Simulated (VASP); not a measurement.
AlP:

```xyz
2
Lattice="-0.0274 2.7393 2.7393 2.7393 -0.0274 2.7393 2.7393 2.7393 -0.0274" Properties=species:S:1:pos:R:3 pbc="T T T"
Al   -0.0038   -0.0038   -0.0038
P     1.3666    1.3666    1.3666
```

This cell differs from its parent crystal: epitaxial 111 strain +1.0%.

Base run:

| Property | Result |
| --- | --- |
| Program | VASP 6.6.1 |
| Functional | r2SCAN |
| Potentials or basis | VASP PAW PBE potentials, release 64 (Al, P) |
| Cutoff | 550 eV |
| k mesh | 8 × 8 × 8 |
| Occupations | gaussian, width 0.01 eV |
| Spin | no spin polarisation |

Its results: band gap on the k mesh 1.87 eV (least direct gap 3.67 eV); pressure -1.6 GPa.

Question: The run is repeated on the same cell with these changes: functional from r2SCAN to PBE; cutoff from 550 eV to 500 eV; occupations from gaussian, width 0.01 eV to fermi-dirac, width 0.02 eV. What comes out?

Answer: Band gap on the k mesh 1.55 eV (least direct gap 3.00 eV); pressure 0.0 GPa.

Caveats: the PAW data sets were made with another functional, which shifts forces and pressure a little (at least some runs).

A k mesh can miss the band edges.

Wall times with 2 atoms in the input: PBE single point, 19 s; r2SCAN single point, 91 s. They ran on one MPI rank of Intel Xeon Platinum 8375C (Ice Lake). Launch command: `mpirun -np 1 vasp_std > vasp.out`. This isn't a like-for-like benchmark. The hosts were shared, so the times are rough.
